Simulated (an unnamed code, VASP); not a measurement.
## One calculation of Pb, two programs

```xyz
3
Lattice="-2.4126 2.4126 4.9312 2.4126 -2.4126 4.9312 2.4126 2.4126 -4.9312" Properties=species:S:1:pos:R:3 pbc="T T T"
Pb    0.0000    2.4126    2.4656
Pb    2.4126    0.0000    2.4656
Pb    0.0000    0.0000    4.9312
```

Alike in both runs: task relaxation of cell and atoms; functional PBE; k mesh 6 × 6 × 6; occupations gaussian, width 0.1 eV; no spin polarisation.

|  | VASP | unnamed code |
| --- | --- | --- |
| version | VASP 6.6.1 | unnamed code |
| potentials or method | VASP PAW PBE potentials, release 64 (Pb_d) | scalar-relativistic, plane waves, PAW |
| plane-wave cutoff (eV) | 600 | 420 |
| valence electrons in the cell | 42 | 42 |

```tsv
	VASP	unnamed code	unnamed code less VASP
gap on the k mesh at the Fermi level, each at its own relaxed structure (eV)	none	none	-
relaxed volume (Å³/atom)	36.83	36.87	+0.043
relaxed length of the cell vector where the two differ most in proportion (Å)	5.695	5.693	-0.0017
```

A gap of «none» marks a metal or a gap that the smearing closes.

Spin-orbit coupling is off throughout.

How long it took:

- unnamed code: 14 s of wall time on 2 threads of an Arm Neoverse V2, started by `dft run input.yaml --threads 2 --pin off --max-ram 5120MiB --backend cpu --events-out ev --progress --plain --runs-dir out`.

Each run was timed once on a host shared with other jobs, which can slow it. The unnamed code's time covers its whole relaxation, of 7 steps. The unnamed code was a development build.
